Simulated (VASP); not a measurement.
# Cs2SnI6 (Fm-3m) in VASP: a series of runs

The runs below take Cs2SnI6 through relaxation of cell and atoms, with PBEsol, LDA.

All numbers are computed with VASP 6.6.1; they aren't measurements. Logs are shortened: lines on timing, memory, paths and dates and some standing lists are left out, and cuts for length are marked.

### Step 1. The cell of the first run

It takes space group Fm-3m (No. 225, cubic). Conventional cell: a = 12.042 Å, b = 12.042 Å, c = 12.042 Å, α = 90.00°, β = 90.00°, γ = 90.00°. Within 5.6 Å of Cs (site symmetry -43m) lie 12 I at 4.26 Å and 4 Sn at 5.21 Å. Within 3.8 Å of Sn (site symmetry m-3m) lie 6 I at 2.91 Å. Within 3.8 Å of I (site symmetry 4mm) lie 1 Sn at 2.91 Å.

### Step 2. Relaxation of cell and atoms, PBEsol

Input file INCAR:

```
PREC     = Accurate       # precision mode
ENCUT    = 500            # plane-wave cutoff, eV
EDIFF    = 1E-7           # SCF threshold, eV
ISMEAR   = -1             # smearing method
SIGMA    = 0.02           # smearing width, eV
LREAL    = F              # projectors in reciprocal space
LASPH    = T              # aspherical terms in the spheres
NELM     = 120            # most SCF steps
ALGO     = Normal         # electronic algorithm
ISIF     = 3              # what is computed and relaxed
LWAVE    = F              # write WAVECAR
LCHARG   = F              # write CHGCAR
GGA      = PS             # functional
IBRION   = 2              # ionic algorithm
NSW      = 80             # ionic steps
EDIFFG   = -0.005         # ionic threshold
GGA_COMPAT= F            
NELMIN   = 4
```

Input file KPOINTS:

```
Automatic mesh
0
Gamma
  4 4 4
```

Input file POSCAR:

```
Cs2SnI6
1.0
    0.0000000000      6.0210863479      6.0210863479
    6.0210863479      0.0000000000      6.0210863479
    6.0210863479      6.0210863479      0.0000000000
Cs Sn I
2 1 6
Direct
    0.2500000000      0.2500000000      0.2500000000
    0.7500000000      0.7500000000      0.7500000000
    0.0000000000      0.0000000000      0.0000000000
    0.2416515122      0.7583484878      0.7583484878
    0.2416515122      0.7583484878      0.2416515122
    0.7583484878      0.2416515122      0.7583484878
    0.7583484878      0.2416515122      0.2416515122
    0.7583484878      0.7583484878      0.2416515122
    0.2416515122      0.2416515122      0.7583484878
```

Potentials or basis: VASP PAW PBE potentials, release 64 (Cs_sv, Sn_d, I).

Command:

```sh
$ cat potpaw_PBE.64/Cs_sv/POTCAR potpaw_PBE.64/Sn_d/POTCAR potpaw_PBE.64/I/POTCAR > POTCAR
$ mpirun -np 1 vasp_std > vasp.out
```

OUTCAR:

```text
PREC = Accurate
   ENCUT = 500
   EDIFF = 1E-7
   ISMEAR = -1
   LREAL = F
   LASPH = T
   NELM = 120
   ISIF = 3
   GGA = PS
   IBRION = 2
   NSW = 80
   EDIFFG = -0.005
   NELMIN = 4

 ion  position               nearest neighbor table
   1  0.250  0.250  0.250-
   2  0.750  0.750  0.750-
   3  0.000  0.000  0.000-   4 2.91   5 2.91   6 2.91   7 2.91   8 2.91   9 2.91
   4  0.242  0.758  0.758-   3 2.91
   5  0.242  0.758  0.242-   3 2.91
   6  0.758  0.242  0.758-   3 2.91
   7  0.758  0.242  0.242-   3 2.91
   8  0.758  0.758  0.242-   3 2.91
   9  0.242  0.242  0.758-   3 2.91

  LATTYP: Found a face centered cubic cell.
 ALAT       =    12.0421726958

  Lattice vectors:

 A1 = (   0.0000000000,   6.0210863479,   6.0210863479)
 A2 = (   6.0210863479,   0.0000000000,   6.0210863479)
 A3 = (   6.0210863479,   6.0210863479,   0.0000000000)

Analysis of symmetry for initial positions (statically):
=====================================================================
 Subroutine PRICEL returns:
 Original cell was already a primitive cell.

 Routine SETGRP: Setting up the symmetry group for a
 face centered cubic supercell.

 Subroutine GETGRP returns: Found 48 space group operations
 (whereof 48 operations were pure point group operations)
 out of a pool of 48 trial point group operations.

The static configuration has the point symmetry O_h .

Analysis of symmetry for dynamics (positions and initial velocities):
=====================================================================
 Subroutine PRICEL returns:
 Original cell was already a primitive cell.

 Routine SETGRP: Setting up the symmetry group for a
 face centered cubic supercell.

 Subroutine GETGRP returns: Found 48 space group operations
 (whereof 48 operations were pure point group operations)
 out of a pool of 48 trial point group operations.

The dynamic configuration has the point symmetry O_h .

 Subroutine INISYM returns: Found 48 space group operations
 (whereof 48 operations are pure point group operations),
 and found     1 'primitive' translations

----------------------------------------------------------------------------------------

                                     Primitive cell

  volume of cell :     436.5707

  direct lattice vectors                    reciprocal lattice vectors
     0.000000000  6.021086348  6.021086348    -0.083041493  0.083041493  0.083041493
     6.021086348  0.000000000  6.021086348     0.083041493 -0.083041493  0.083041493
     6.021086348  6.021086348  0.000000000     0.083041493  0.083041493 -0.083041493

  length of vectors
     8.515101973  8.515101973  8.515101973     0.143832085  0.143832085  0.143832085

  position of ions in fractional coordinates (direct lattice)
     0.250000000  0.250000000  0.250000000
     0.750000000  0.750000000  0.750000000
     0.000000000  0.000000000  0.000000000
     0.241651512  0.758348488  0.758348488
     0.241651512  0.758348488  0.241651512
     0.758348488  0.241651512  0.758348488
     0.758348488  0.241651512  0.241651512
     0.758348488  0.758348488  0.241651512
     0.241651512  0.241651512  0.758348488

  ion indices of the primitive-cell ions
   primitive index   ion index
                 1           1
                 2           2
                 3           3
                 4           4
                 5           5
                 6           6
                 7           7
                 8           8
                 9           9

----------------------------------------------------------------------------------------

 KPOINTS: Automatic mesh

Automatic generation of k-mesh.
 Grid dimensions read from file:
 generate k-points for:    4    4    4

 Generating k-lattice:

  Cartesian coordinates                     Fractional coordinates (reciprocal lattice)
    -0.020760373  0.020760373  0.020760373     0.250000000  0.000000000  0.000000000
     0.020760373 -0.020760373  0.020760373     0.000000000  0.250000000  0.000000000
     0.020760373  0.020760373 -0.020760373     0.000000000  0.000000000  0.250000000

  Length of vectors
     0.035958021  0.035958021  0.035958021

  Shift w.r.t. Gamma in fractional coordinates (k-lattice)
     0.000000000  0.000000000  0.000000000

 Subroutine IBZKPT returns following result:
 ===========================================

 Found      8 irreducible k-points:

 Following reciprocal coordinates:
            Coordinates               Weight
  0.000000  0.000000  0.000000      1.000000
  0.250000  0.000000  0.000000      8.000000
  0.500000  0.000000  0.000000      4.000000
  0.250000  0.250000  0.000000      6.000000
  0.500000  0.250000  0.000000     24.000000
 -0.250000  0.250000  0.000000     12.000000
  0.500000  0.500000  0.000000      3.000000
 -0.250000  0.500000  0.250000      6.000000
   k-points           NKPTS =      8   k-points in BZ     NKDIM =      8   number of bands    NBANDS=     44
   number of dos      NEDOS =    301   number of ions     NIONS =      9
   total plane-waves  NPLWV = 262144
   dimension x,y,z NGX =    64 NGY =   64 NGZ =   64
   dimension x,y,z NGXF=   128 NGYF=  128 NGZF=  128
   ions per type =               2   1   6
   NGX,Y,Z   is equivalent  to a cutoff of  12.50, 12.50, 12.50 a.u.
   NGXF,Y,Z  is equivalent  to a cutoff of  24.99, 24.99, 24.99 a.u.
 SYSTEM =  unknown system
   PREC   = accura    normal or accurate (medium, high low for compatibility)
   ISTART =      0    job   : 0-new  1-cont  2-samecut
   ICHARG =      2    charge: 1-file 2-atom 10-const
   ISPIN  =      1    spin polarized calculation?
   LNONCOLLINEAR =      F non collinear calculations
   LSORBIT =      F    spin-orbit coupling
   LASPH  =      T    aspherical Exc in radial PAW
   ENCUT  =  500.0 eV  36.75 Ry    6.06 a.u.  15.52 15.52 15.52*2*pi/ulx,y,z
   NELM   =    120;   NELMIN=  4; NELMDL= -5     # of ELM steps
   EDIFF  = 0.1E-06   stopping-criterion for ELM
   LREAL  =      F    real-space projection
   EDIFFG = -.5E-02   stopping-criterion for IOM
   NSW    =     80    number of steps for IOM
   IBRION =      2    ionic relax: 0-MD 1-quasi-New 2-CG
   NFREE  =      1    steps in history (QN), initial steepest desc. (CG)
   ISIF   =      3    stress and relaxation
   ISYM   =      2    0-nonsym 1-usesym 2-fastsym
   POTIM  = 0.5000    time-step for ionic-motion
   TEBEG  =    0.0;   TEEND  =   0.0 temperature during run
   PSTRESS=    0.0 pullay stress
   NELECT =      74.0000    total number of electrons
   NUPDOWN=      -1.0000    fix difference up-down
   EMIN   =  10.00;   EMAX   =-10.00  energy-range for DOS
   EFERMI =   0.00;   METHOD = LEGACY
   ISMEAR =    -1;   SIGMA  =   0.02  broadening in eV -4-tet -1-fermi 0-gaus
   EFERMI_NEDOS =   21; number of points for ismear=-14 and -15
   IALGO  =     38    algorithm
   IMIX   =      4    mixing-type and parameters
     AMIX     =   0.40;   BMIX     =  1.00
     AMIX_MAG =   1.60;   BMIX_MAG =  1.00
  volume/ion in A,a.u.               =      48.51       327.35
  Fermi-wavevector in a.u.,A,eV,Ry     =   0.906012  1.712114 11.168444  0.820857
  Thomas-Fermi vector in A             =   2.029649
   LORBIT       =      0    0 simple, 1 ext, 2 COOP (PROOUT), +10 PAW based schemes
   GGA     = PS    functional components
   LHFCALC =     F    Hartree Fock is set to
   AEXX    =    0.0000 exact exchange contribution
   IVDW    =     0    specifies the selected vdW correction
   LEPSILON=     F    determine dielectric tensor
   LRPA    =     F    only Hartree local field effects (RPA)
 conjugate gradient relaxation of ions
 non-spin polarized calculation
  energy-cutoff  :      500.00
  volume of cell :      436.57
 maximum number of plane-waves:     11096
 NGX is ok and might be reduce to    64

--------------------------------------- Ionic step        1  -------------------------------------------

 number of electron      74.0000011 magnetization

 Free energy of the ion-electron system (eV)
  ---------------------------------------------------
  ext. energy  EPLUGINS =         0.00000000
  ---------------------------------------------------
  free energy    TOTEN  =       -24.71245764 eV

  energy without entropy =      -24.71232258  energy(sigma->0) =      -24.71239011

------------------------ aborting loop because EDIFF is reached ----------------------------------------

  FORCE on cell =-STRESS in cart. coord.  units (eV):
  Direction    XX          YY          ZZ          XY          YZ          ZX
  --------------------------------------------------------------------------------------
  -------------------------------------------------------------------------------------
  Total       -3.1061349     -3.1061349     -3.1061349      0.0000000      0.0000000      0.0000000
  in kB      -11.3992514    -11.3992514    -11.3992514      0.0000000      0.0000000      0.0000000
  external PRESSURE =     -11.3992514 kB  Pullay stress =       0.0000000 kB
[... 110 lines left out ...]
  FREE ENERGIE OF THE ION-ELECTRON SYSTEM (eV)
  ---------------------------------------------------
  free  energy   TOTEN  =       -24.8115227422 eV

  energy  without entropy=      -24.8115108615  energy(sigma->0) =      -24.81151680

[... ionic steps 4 to 7 ...]

--------------------------------------- Ionic step        8  -------------------------------------------

 number of electron      74.0000003 magnetization

------------------------ aborting loop because EDIFF is reached ----------------------------------------

  FORCE on cell =-STRESS in cart. coord.  units (eV):
  Direction    XX          YY          ZZ          XY          YZ          ZX
  --------------------------------------------------------------------------------------
  -------------------------------------------------------------------------------------
  Total        0.3512370      0.3512370      0.3512370      0.0000000      0.0000000     -0.0000000
  in kB        1.4662058      1.4662058      1.4662058      0.0000000      0.0000000     -0.0000000
  external PRESSURE =       1.4662058 kB  Pullay stress =       0.0000000 kB
[... 71 lines left out ...]
  energy  without entropy=      -24.8770909042  energy(sigma->0) =      -24.87812749

--------------------------------------- Ionic step       10  -------------------------------------------

 number of electron      74.0000002 magnetization

 Free energy of the ion-electron system (eV)
  ---------------------------------------------------
  ext. energy  EPLUGINS =         0.00000000
  ---------------------------------------------------
  free energy    TOTEN  =       -24.88233805 eV

  energy without entropy =      -24.88026569  energy(sigma->0) =      -24.88130187

 E-fermi :   2.0235     XC(G=0):  -8.2293

 val. band max:        1.9893461596   @ k =   0.0000   0.0000   0.0000
 cond. band min:       2.5216503845   @ k =   0.2500   0.0000   0.0000
 fundamental gap:      0.5323042249
 Fermi energy:         2.0234532055

 k-point     1 :       0.0000    0.0000    0.0000
  band No.  band energies     occupation
      1     -19.3467      2.00000
      2     -19.3467      2.00000
      3     -19.2937      2.00000
      4     -19.2937      2.00000
      5     -19.2937      2.00000
      6     -18.4015      2.00000
[... 401 lines left out ...]
  FREE ENERGIE OF THE ION-ELECTRON SYSTEM (eV)
  ---------------------------------------------------
  free  energy   TOTEN  =       -24.8823380462 eV

  energy  without entropy=      -24.8802656934  energy(sigma->0) =      -24.88130187

 reached required accuracy - stopping structural energy minimisation
```

Wall time 54 min (1 thread of Oxide Virtual Turin-like, shared host); peak memory 0.69 GiB.

Results:

| Quantity | Value |
| --- | --- |
| Free energy | -24.8823 eV |
| Relaxed volume | 42.87 Å³/atom |
| Relaxed cell | a = 8.171 Å, b = 8.171 Å, c = 8.171 Å, α = 60.00°, β = 60.00°, γ = 60.00° |
| Space group after relaxing (to 0.1 Å) | Fm-3m (No. 225) |
| Energy gained by relaxing | 18.9 meV/atom |
| Ionic steps | 10 |
| Pressure after relaxing | 0.0 GPa |
| Band gap on the k mesh | zero (filled and empty bands touch) |

The path:
```
step  energy change (eV)  largest force (eV/Å)  pressure (GPa)  volume (Å³)
   1              0.0000                0.1601           -1.14       436.57
   2             -0.0969                0.1652           -0.25       415.13
   3             -0.0991                0.2245           -0.08       411.78
   4             -0.1141                0.2011           -0.08       408.36
   5             -0.1486                0.1318           -0.02       398.22
   6             -0.1648                0.0004            0.23       378.44
   7             -0.1684                0.0586            0.13       385.14
   8             -0.1686                0.0478            0.15       383.81
   9             -0.1667                0.0688           -0.23       388.96
  10             -0.1699                0.0013            0.00       385.80
```

Final structure:
```
Cs Sn I
1.0
     0.00000    5.77801    5.77801
     5.77801    0.00000    5.77801
     5.77801    5.77801    0.00000
Cs Sn I
2 1 6
Cartesian
  2.8890 2.8890 2.8890
  8.6670 8.6670 8.6670
  0.0000 0.0000 0.0000
  8.6837 5.7780 5.7780
  5.7780 2.8723 5.7780
  5.7780 8.6837 5.7780
  2.8723 5.7780 5.7780
  5.7780 5.7780 8.6837
  5.7780 5.7780 2.8723
```

Levels at points of the mesh, in eV from the Fermi level:
```tsv
k point	band 35	band 36	band 37	band 38	band 39	band 40
(0.00, 0.00, 0.00)	-0.13	-0.03	-0.03	-0.03	3.82	3.82
(0.50, 0.00, 0.00)	-0.46	-0.34	-0.34	0.95	3.26	4.99
(0.50, 0.50, 0.00)	-0.77	-0.66	-0.07	1.34	4.36	4.36
```

Caveat: semilocal functionals underestimate gaps, and a narrow one can read as zero; the PAW data sets were made with another functional, which shifts forces and pressure a little; spin-orbit coupling is left out, which moves the levels of the heavy elements.

[end of part 1 of 2]

The gap in the log of VASP goes by the Fermi energy; the results here count the filled bands.